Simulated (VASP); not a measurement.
Write the native input for VASP 6.6.1 that does the following.

```yaml
Task: single point
Functional: PBE
Potentials_or_basis: VASP PAW PBE potentials, release 64 (O, H, Li_sv)
Cutoff: 650 eV
k_mesh: 1 × 1 × 1
Occupations: fermi-dirac, width 0.02 eV
Spin: no spin polarisation
Dipole_correction: no
Further_INCAR_settings: LREAL = Auto; ALGO = Normal; EDIFF = 1e-06; NBANDS = 67
```

The structure of LiH21O11 lies in POSCAR:

```
LiH21O11
1.0
    7.6471670000      0.0000000000      0.0000000000
    0.0000000000      7.6471670000      0.0000000000
    0.0000000000      0.0000000000      7.6471670000
O H Li
11 21 1
Direct
    0.7929603211      0.8667654309      0.7723513819
    0.9880391000      1.0179063698      0.1094261443
    0.6720920309      0.3113832874      0.1846696953
    0.6531176840      0.5514068151      0.5173811426
    0.4684349119      0.5271102357      0.8573763330
    0.4199725205      0.9131355442      0.3061525922
    0.0833118984      1.0036658020      0.5195649578
    0.1770328803      0.5543621579      0.6597998971
    0.3657171342      1.0143756505      0.9489919600
    0.9805461290      0.6174835727      0.1708083529
   -0.1260205250      0.4449490903      0.8872305260
    0.8052655317      0.9426105118      0.8697992341
    0.8931804419      0.9111478800      0.6992001090
    1.0051696269      0.8942004274      0.1093476839
    1.1031536254      1.0709325427      0.0725235895
    0.7183836838      0.3343591163      0.0715297574
    0.7205674990      0.1948564743      0.2173353871
    0.6877056562      0.4681210702      0.4250855251
    0.5282740654      0.5324455449      0.5152365575
    0.4377307309      0.5981169236      0.9542488087
    0.3628925588      0.5226641448      0.7838196812
    0.2943704512      0.9168493378      0.3402305717
    0.4780724679      0.8833990418      0.4133426143
    0.0332018380      1.0129110558      0.3965782361
    0.1573654662      1.1029836278      0.5486345466
    0.1441710375      0.5386177652      0.5364208732
    0.0712420691      0.5380031586      0.7385741674
    0.4219078778      0.9092125228      0.9084540719
    0.4028550704      1.0092626459      1.0764640029
    0.8829805861      0.5678835051      0.2520933569
    0.9549811061      0.5566767405      0.0533530914
   -0.0926486894      0.3275984427      0.8694723157
    0.6983239676      0.5646535508      0.7657868594
```

The input as run:

INCAR

```
SYSTEM = LiH21O11
ALGO = Normal ; EDIFF = 1E-6
ENCUT = 650 ; GGA = PE
GGA_COMPAT = .False. ; ISIF = 2
ISMEAR = -1 ; LASPH = .True.
LCHARG = .False. ; LREAL = Auto
LWAVE = .False. ; NBANDS = 67
NELM = 120 ; PREC = Accurate
SIGMA = 0.02
```

KPOINTS

```
k-points
0
Gamma
  1 1 1
  0 0 0
```

Potentials or basis: VASP PAW PBE potentials, release 64 (O, H, Li_sv).

The run is started by

```bash
$ cat potpaw_PBE.64/O/POTCAR potpaw_PBE.64/H/POTCAR potpaw_PBE.64/Li_sv/POTCAR > POTCAR
$ mpirun -np 1 vasp_gam > vasp.out
```

Results of the run:

The pressure is -1.2 GPa and the largest force is 2.816 eV/Å. The band gap on the k mesh is 3.19 eV.

Caveat: the k points lie up to 0.82 Å⁻¹ apart.

Wall time 84 s on 1 thread of Intel Xeon 8481C, on a shared host, peak memory 0.54 GiB.
